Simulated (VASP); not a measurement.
**Li2C: relaxation of cell and atoms with PBE**

Crystal: Li2C.

```
CELL_PARAMETERS angstrom
-1.34346 1.34346 3.69237
1.34346 -1.34346 3.69237
1.34346 1.34346 -3.69237
ATOMIC_POSITIONS crystal
Li 0.64725 0.64725 0.00000
Li 0.35275 0.35275 0.00000
C 0.00000 0.00000 0.00000
```

| Property | Result |
| --- | --- |
| Program | VASP 6.6.1 |
| Task | relaxation of cell and atoms |
| Functional | PBE |
| Potentials or basis | VASP PAW PBE potentials, release 64 (Li_sv, C) |
| Cutoff | 600 eV |
| k mesh | 24 × 24 × 24 |
| Occupations | gaussian, width 0.1 eV |
| Spin | no spin polarisation |
| Dipole correction | no |
| Further INCAR settings | ALGO = Normal; EDIFF = 1e-07; IBRION = 2; EDIFFG = -0.01; NSW = 100; ISIF = 3 |

```json
{"Energy gained by relaxing": "0.1 meV/atom", "Ionic steps": "3", "Pressure after relaxing": "0.1 GPa", "Largest force after relaxing": "0.003 eV/Å", "Band gap on the k mesh": "zero (bands 5 and 6 overlap by 3.45 eV)"}
```

Forces on the atoms (eV/Å):
```
Li   0.000  0.000 -0.003
Li   0.000  0.000  0.003
C    0.000  0.000  0.000
```

The path:
| step | energy change (eV) | largest force (eV/Å) | pressure (GPa) | volume (Å³) |
| --- | --- | --- | --- | --- |
| 1 | 0.0000 | 0.0557 | -0.01 | 26.66 |
| 2 | -0.0003 | 0.0207 | 0.06 | 26.66 |
| 3 | -0.0003 | 0.0034 | 0.10 | 26.66 |

Final structure:
```xyz
3
Lattice="-1.3446 1.3446 3.6860 1.3446 -1.3446 3.6860 1.3446 1.3446 -3.6860" Properties=species:S:1:pos:R:3 pbc="T T T"
Li    0.0000    0.0000    4.7676
Li    0.0000    0.0000    2.6045
C     0.0000    0.0000    0.0000
```

Levels at points of the mesh, in eV from the Fermi level:
```tsv
k point	band 1	band 2	band 3	band 4	band 5	band 6	band 7	band 8	band 9
(0.00, 0.00, 0.00)	-45.07	-44.84	-10.84	-1.07	1.15	2.46	2.46	11.69	12.58
(0.50, 0.00, 0.00)	-44.97	-44.88	-9.04	-3.54	-1.83	3.51	4.58	7.86	12.97
(0.50, 0.50, 0.00)	-44.94	-44.85	-6.56	-3.13	-2.42	0.66	3.87	7.39	8.13
(0.50, 0.50, 0.50)	-44.97	-44.94	-10.65	-3.81	2.19	2.19	6.62	11.67	12.17
```

It took 11 min on 1 thread of Intel(R) Xeon(R) Platinum 8259CL CPU @ 2.50GHz (Skylake/Cascade Lake), on a shared host, peak memory 0.46 GiB.

Caveat: the cutoff is under 1.25 times the usual one of these potentials, so pressure, stress and relaxed cells hold a basis-set (Pulay) error.
